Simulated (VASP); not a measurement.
Write the native input for VASP 6.6.1 that does the following.

```
Task                   : single point
Functional             : PBE
Potentials or basis    : VASP PAW PBE potentials, release 64 (Ga_d, O)
Cutoff                 : 600 eV
k mesh                 : 6 × 6 × 6
Occupations            : gaussian, width 0.2 eV
Spin                   : no spin polarisation
Dipole correction      : no
Further INCAR settings : ALGO = Normal; EDIFF = 1e-06; NBANDS = 24
```

The structure of GaO3 lies in POSCAR:

```
GaO3
1.0
   -2.0756723064      2.0756723064      2.0756723064
    2.0756723064     -2.0756723064      2.0756723064
    2.0756723064      2.0756723064     -2.0756723064
Ga O
1 3
Direct
    0.0000000000      0.0000000000      0.0000000000
    0.0000000000      0.5000000000      0.5000000000
    0.5000000000      0.0000000000      0.5000000000
    0.5000000000      0.5000000000      0.0000000000
```

The cell was generated, and may not be a known phase.

The input as run:

INCAR

```
PREC     = Accurate       # precision mode
ENCUT    = 600            # plane-wave cutoff, eV
EDIFF    = 1E-6           # SCF threshold, eV
ISMEAR   = 0              # smearing method
SIGMA    = 0.2            # smearing width, eV
LREAL    = False          # projectors in reciprocal space
LASPH    = True           # aspherical terms in the spheres
NELM     = 120            # most SCF steps
ALGO     = Normal         # electronic algorithm
ISIF     = 2              # what is computed and relaxed
LWAVE    = False          # write WAVECAR
LCHARG   = False          # write CHGCAR
GGA      = PE             # functional
NBANDS   = 24             # bands
GGA_COMPAT= False
```

KPOINTS

```
regular mesh
0
Gamma
  6 6 6
```

Potentials or basis: VASP PAW PBE potentials, release 64 (Ga_d, O).

The run is started by

```bash
$ cat potpaw_PBE.64/Ga_d/POTCAR potpaw_PBE.64/O/POTCAR > POTCAR
$ mpirun -np 1 vasp_std > vasp.out
```

It gave:

* Pressure: 0.2 GPa
* Band gap on the k mesh: zero (an odd number of electrons rules out a gap without spin polarisation)

Caveat: an odd number of electrons without spin polarisation forces a metal; a magnetic or distorted state may lie lower.

Run time: 18 s on 1 thread of Intel Xeon 8481C, with other jobs on the host, peak memory 0.17 GiB.
